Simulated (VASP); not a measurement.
# GaN (Cc) in VASP: a series of runs

Runs on GaN. Level: PBE. Tasks: single point.

Program: VASP 6.6.1. These are calculated values, not measurements. Logs are shortened: lines on timing, memory, paths and dates and some standing lists are left out, and cuts for length are marked.

## (1) The cell of the first run

Symmetry: Cc, No. 9, monoclinic system. The conventional cell has a = 3.218 Å, b = 5.574 Å, c = 5.243 Å, α = 90.00°, β = 90.00°, γ = 90.00°. Ga (site symmetry 1) has 4 N at 1.85 to 2.09 Å within 2.5 Å. N (site symmetry 1) has 4 Ga at 1.85 to 2.09 Å within 2.5 Å.

## (2) Single point, PBE (all Ga atoms moved -0.150 Å, as atom 1 along Cartesian [1 0 0])

The input, INCAR:

```
ALGO = Normal ; EDIFF = 1E-6
ENCUT = 520 ; GGA = PE
ISIF = 2 ; ISMEAR = 0
LASPH = T ; LCHARG = F
LREAL = F ; LWAVE = F
NBANDS = 26 ; NELM = 60
PREC = Accurate ; SIGMA = 0.05
```

The input, KPOINTS:

```
k-points
0
Gamma
  12 12 6
```

The input, POSCAR:

```
GaN
1.0
    3.2184289164      0.0000000000      0.0000000000
   -1.6092144582      2.7872412019      0.0000000000
    0.0000000000      0.0000000000      5.2430304702
Ga N
2 2
Direct
    0.2867267424      0.6666666667      0.9991316875
    0.6200600757      0.3333333333      0.4991316875
    0.3333333333      0.6666666667      0.3758683125
    0.6666666667      0.3333333333      0.8758683125
```

Potentials or basis: VASP PAW PBE potentials, release 64 (Ga_d, N).

Command:

```bash
$ cat potpaw_PBE.64/Ga_d/POTCAR potpaw_PBE.64/N/POTCAR > POTCAR
$ mpirun -np 1 vasp_std > vasp.out
```

OUTCAR:

```text
EDIFF = 1E-6
   ENCUT = 520
   GGA = PE
   ISIF = 2
   ISMEAR = 0
   LASPH = T
   LREAL = F
   NELM = 60
   PREC = Accurate

 ion  position               nearest neighbor table
   1  0.287  0.667  0.999-   4 1.85   4 1.97   3 1.98   4 2.09
   2  0.620  0.333  0.499-   3 1.85   3 1.97   4 1.98   3 2.09
   3  0.333  0.667  0.376-   2 1.85   2 1.97   1 1.98   2 2.09
   4  0.667  0.333  0.876-   1 1.85   1 1.97   2 1.98   1 2.09

  LATTYP: Found a hexagonal cell.
 ALAT       =     3.2184289164
 C/A-ratio  =     1.6290651763

  Lattice vectors:

 A1 = (   3.2184289164,   0.0000000000,   0.0000000000)
 A2 = (  -1.6092144582,   2.7872412019,   0.0000000000)
 A3 = (   0.0000000000,   0.0000000000,   5.2430304702)

Analysis of symmetry for initial positions (statically):
=====================================================================
 Subroutine PRICEL returns:
 Original cell was already a primitive cell.

 Routine SETGRP: Setting up the symmetry group for a
 hexagonal supercell.

 Subroutine GETGRP returns: Found  2 space group operations
 (whereof  1 operations were pure point group operations)
 out of a pool of 24 trial point group operations.

The static configuration has the point symmetry C_1 .
 The point group associated with its full space group is C_1h.

Analysis of symmetry for dynamics (positions and initial velocities):
=====================================================================
 Subroutine PRICEL returns:
 Original cell was already a primitive cell.

 Routine SETGRP: Setting up the symmetry group for a
 hexagonal supercell.

 Subroutine GETGRP returns: Found  2 space group operations
 (whereof  1 operations were pure point group operations)
 out of a pool of 24 trial point group operations.

The dynamic configuration has the point symmetry C_1 .
 The point group associated with its full space group is C_1h.

 Subroutine INISYM returns: Found  2 space group operations
 (whereof  1 operations are pure point group operations),
 and found     1 'primitive' translations

----------------------------------------------------------------------------------------

                                     Primitive cell

  volume of cell :      47.0328

  direct lattice vectors                    reciprocal lattice vectors
     3.218428916  0.000000000  0.000000000     0.310710606  0.179388852  0.000000000
    -1.609214458  2.787241202  0.000000000     0.000000000  0.358777704  0.000000000
     0.000000000  0.000000000  5.243030470     0.000000000  0.000000000  0.190729389

  length of vectors
     3.218428916  3.218428916  5.243030470     0.358777704  0.358777704  0.190729389

  position of ions in fractional coordinates (direct lattice)
     0.286726742  0.666666667  0.999131687
     0.620060076  0.333333333  0.499131687
     0.333333333  0.666666667  0.375868313
     0.666666667  0.333333333  0.875868313

  ion indices of the primitive-cell ions
   primitive index   ion index
                 1           1
                 2           2
                 3           3
                 4           4

----------------------------------------------------------------------------------------

 KPOINTS: k-points

Automatic generation of k-mesh.
 Grid dimensions read from file:
 generate k-points for:   12   12    6

 Generating k-lattice:

  Cartesian coordinates                     Fractional coordinates (reciprocal lattice)
     0.025892551  0.014949071  0.000000000     0.083333333 -0.000000000  0.000000000
     0.000000000  0.029898142  0.000000000     0.000000000  0.083333333  0.000000000
     0.000000000  0.000000000  0.031788232     0.000000000  0.000000000  0.166666667

  Length of vectors
     0.029898142  0.029898142  0.031788232

  Shift w.r.t. Gamma in fractional coordinates (k-lattice)
     0.000000000  0.000000000  0.000000000

 Subroutine IBZKPT returns following result:
 ===========================================

 Found    242 irreducible k-points:

 Following reciprocal coordinates:
            Coordinates               Weight
  0.000000  0.000000  0.000000      1.000000
  0.083333  0.000000  0.000000      4.000000
  0.000000  0.083333  0.000000      2.000000
  0.166667  0.000000  0.000000      4.000000
  0.000000  0.166667  0.000000      2.000000
  0.250000  0.000000  0.000000      4.000000
[... 16 lines left out ...]
 -0.083333  0.416667  0.000000      4.000000
 -0.416667  0.333333  0.000000      4.000000
 [... further k-points ...]
   k-points           NKPTS =    242   k-points in BZ     NKDIM =    242   number of bands    NBANDS=     26
   number of dos      NEDOS =    301   number of ions     NIONS =      4
   total plane-waves  NPLWV =  23040
   dimension x,y,z NGX =    24 NGY =   24 NGZ =   40
   dimension x,y,z NGXF=    48 NGYF=   48 NGZF=   80
   ions per type =               2   2
   NGX,Y,Z   is equivalent  to a cutoff of  12.40, 12.40, 12.68 a.u.
   NGXF,Y,Z  is equivalent  to a cutoff of  24.79, 24.79, 25.37 a.u.
 SYSTEM =  unknown system
   PREC   = accura    normal or accurate (medium, high low for compatibility)
   ISTART =      0    job   : 0-new  1-cont  2-samecut
   ICHARG =      2    charge: 1-file 2-atom 10-const
   ISPIN  =      1    spin polarized calculation?
   LNONCOLLINEAR =      F non collinear calculations
   LSORBIT =      F    spin-orbit coupling
   LASPH  =      T    aspherical Exc in radial PAW
   ENCUT  =  520.0 eV  38.22 Ry    6.18 a.u.   5.98  5.98  9.75*2*pi/ulx,y,z
   NELM   =     60;   NELMIN=  2; NELMDL= -5     # of ELM steps
   EDIFF  = 0.1E-05   stopping-criterion for ELM
   LREAL  =      F    real-space projection
   EDIFFG = 0.1E-04   stopping-criterion for IOM
   NSW    =      0    number of steps for IOM
   IBRION =     -1    ionic relax: 0-MD 1-quasi-New 2-CG
   NFREE  =      0    steps in history (QN), initial steepest desc. (CG)
   ISIF   =      2    stress and relaxation
   ISYM   =      2    0-nonsym 1-usesym 2-fastsym
   POTIM  = 0.5000    time-step for ionic-motion
   TEBEG  =    0.0;   TEEND  =   0.0 temperature during run
   PSTRESS=    0.0 pullay stress
   NELECT =      36.0000    total number of electrons
   NUPDOWN=      -1.0000    fix difference up-down
   EMIN   =  10.00;   EMAX   =-10.00  energy-range for DOS
   EFERMI =   0.00;   METHOD = LEGACY
   ISMEAR =     0;   SIGMA  =   0.05  broadening in eV -4-tet -1-fermi 0-gaus
   EFERMI_NEDOS =   21; number of points for ismear=-14 and -15
   IALGO  =     38    algorithm
   IMIX   =      4    mixing-type and parameters
     AMIX     =   0.40;   BMIX     =  1.00
     AMIX_MAG =   1.60;   BMIX_MAG =  1.00
  volume/ion in A,a.u.               =      11.76        79.35
  Fermi-wavevector in a.u.,A,eV,Ry     =   1.497529  2.829920 30.512351  2.242595
  Thomas-Fermi vector in A             =   2.609406
   LORBIT       =      0    0 simple, 1 ext, 2 COOP (PROOUT), +10 PAW based schemes
   GGA     = PE    functional components
   LHFCALC =     F    Hartree Fock is set to
   AEXX    =    0.0000 exact exchange contribution
   IVDW    =     0    specifies the selected vdW correction
   LEPSILON=     F    determine dielectric tensor
   LRPA    =     F    only Hartree local field effects (RPA)
 non-spin polarized calculation
 Gauss-broadening in eV      SIGMA  =   0.05
  energy-cutoff  :      520.00
  volume of cell :       47.03
 maximum number of plane-waves:      1290
   NGX = 11   NGY = 11   NGZ = 19

 number of electron      35.9999980 magnetization

 Free energy of the ion-electron system (eV)
  ---------------------------------------------------
  ext. energy  EPLUGINS =         0.00000000
  ---------------------------------------------------
  free energy    TOTEN  =       -24.06151823 eV

  energy without entropy =      -24.06151823  energy(sigma->0) =      -24.06151823

 E-fermi :   5.4323     XC(G=0): -11.5149

 val. band max:        5.1784427023   @ k =   0.0000   0.0000   0.0000
 cond. band min:       6.7255142250   @ k =   0.0000   0.0000   0.0000
 fundamental gap:      1.5470715228
 Fermi energy:         5.4323045271

 k-point     1 :       0.0000    0.0000    0.0000
  band No.  band energies     occupation
      1     -10.8078      2.00000
      2      -9.9767      2.00000
      3      -8.4526      2.00000
      4      -8.4440      2.00000
      5      -8.3977      2.00000
      6      -8.3872      2.00000
[... 18 lines left out ...]
     25      16.7153      0.00000
     26      16.7940      0.00000

 k-point     2 :       0.0833    0.0000    0.0000
  band No.  band energies     occupation
      1     -10.7447      2.00000
      2      -9.9608      2.00000
      3      -8.4511      2.00000
      4      -8.4301      2.00000
      5      -8.3895      2.00000
      6      -8.3714      2.00000
[... 18 lines left out ...]
     25      16.3669      0.00000
     26      16.8755      0.00000

 k-point     3 :       0.0000    0.0833    0.0000
  band No.  band energies     occupation
      1     -10.7439      2.00000
      2      -9.9589      2.00000
      3      -8.4629      2.00000
      4      -8.4246      2.00000
      5      -8.3893      2.00000
      6      -8.3643      2.00000
[... 18 lines left out ...]
     25      16.3287      0.00000
     26      16.9452      0.00000

 k-point     4 :       0.1667    0.0000    0.0000
  band No.  band energies     occupation
      1     -10.5742      2.00000
      2      -9.9217      2.00000
      3      -8.4341      2.00000
      4      -8.4040      2.00000
      5      -8.3684      2.00000
      6      -8.3322      2.00000
[... 18 lines left out ...]
     25      16.2031      0.00000
     26      17.1534      0.00000
[... 496 lines left out ...]
      1     -10.0656      2.00000
      2      -9.8344      2.00000
      3      -8.3995      2.00000
      4      -8.3661      2.00000
      5      -8.2810      2.00000
      6      -8.2491      2.00000
[... 18 lines left out ...]
     25      16.4859      0.00000
     26      18.1381      0.00000

 k-point    23 :      -0.0833    0.4167    0.0000
  band No.  band energies     occupation
      1     -10.0552      2.00000
      2      -9.8144      2.00000
      3      -8.4104      2.00000
      4      -8.3622      2.00000
      5      -8.2752      2.00000
      6      -8.2643      2.00000
[... 18 lines left out ...]
     25      16.4671      0.00000
     26      18.1955      0.00000

 k-point    24 :      -0.4167    0.3333    0.0000
  band No.  band energies     occupation
      1     -10.0661      2.00000
      2      -9.8406      2.00000
      3      -8.3940      2.00000
      4      -8.3638      2.00000
      5      -8.2828      2.00000
      6      -8.2457      2.00000
[... 18 lines left out ...]
     25      16.4627      0.00000
     26      18.1339      0.00000

 [... further k-points ...]

------------------------ aborting loop because EDIFF is reached ----------------------------------------

  FORCE on cell =-STRESS in cart. coord.  units (eV):
  Direction    XX          YY          ZZ          XY          YZ          ZX
  --------------------------------------------------------------------------------------
  -------------------------------------------------------------------------------------
  Total        1.2805999      0.5044676      0.1537915      0.0000000      0.0000000      1.4656009
  in kB       43.6237711     17.1847424      5.2389239      0.0000000      0.0000000     49.9258471
  external PRESSURE =      22.0158125 kB  Pullay stress =       0.0000000 kB

 VOLUME and BASIS-vectors are now :
 -----------------------------------------------------------------------------
  energy-cutoff  :      520.00
  volume of cell :       47.03
      direct lattice vectors                 reciprocal lattice vectors
     3.218428916  0.000000000  0.000000000     0.310710606  0.179388852  0.000000000
    -1.609214458  2.787241202  0.000000000     0.000000000  0.358777704  0.000000000
     0.000000000  0.000000000  5.243030470     0.000000000  0.000000000  0.190729389

 POSITION                                       TOTAL-FORCE (eV/Angst)
 -----------------------------------------------------------------------------------
     -0.15000      1.85816      5.23848         1.806053      0.442797      0.315101
      1.45921      0.92908      2.61696         1.806053     -0.442797      0.315101
     -0.00000      1.85816      1.97069        -1.806053      0.469371     -0.315101
      1.60921      0.92908      4.59220        -1.806053     -0.469371     -0.315101
 -----------------------------------------------------------------------------------
    total drift:                               -0.002380      0.000002     -0.001309

  FREE ENERGIE OF THE ION-ELECTRON SYSTEM (eV)
  ---------------------------------------------------
  free  energy   TOTEN  =       -24.0615182275 eV

  energy  without entropy=      -24.0615182275  energy(sigma->0) =      -24.06151823
```

Run time: 2.8 min. Hardware: 1 thread of Intel Xeon Platinum 8488C (Sapphire Rapids), shared host; peak memory 0.34 GiB.

Results:

- Free energy: -24.0615 eV
- Pressure: 2.2 GPa
- Largest force: 1.892 eV/Å
- Band gap on the k mesh: 1.55 eV

Forces in eV/Å, atoms in the order of the input:
```
Ga   1.806  0.443  0.315
Ga   1.806 -0.443  0.315
N   -1.806  0.469 -0.315
N   -1.806 -0.469 -0.315
```

Caveat: the cell differs from its parent crystal (all Ga atoms moved -0.150 Å, as atom 1 along Cartesian [1 0 0]); forces of over 1 eV/Å act on the atoms, so gaps and moduli don't describe the material at rest.

(Part 1 of 2 ends here.)
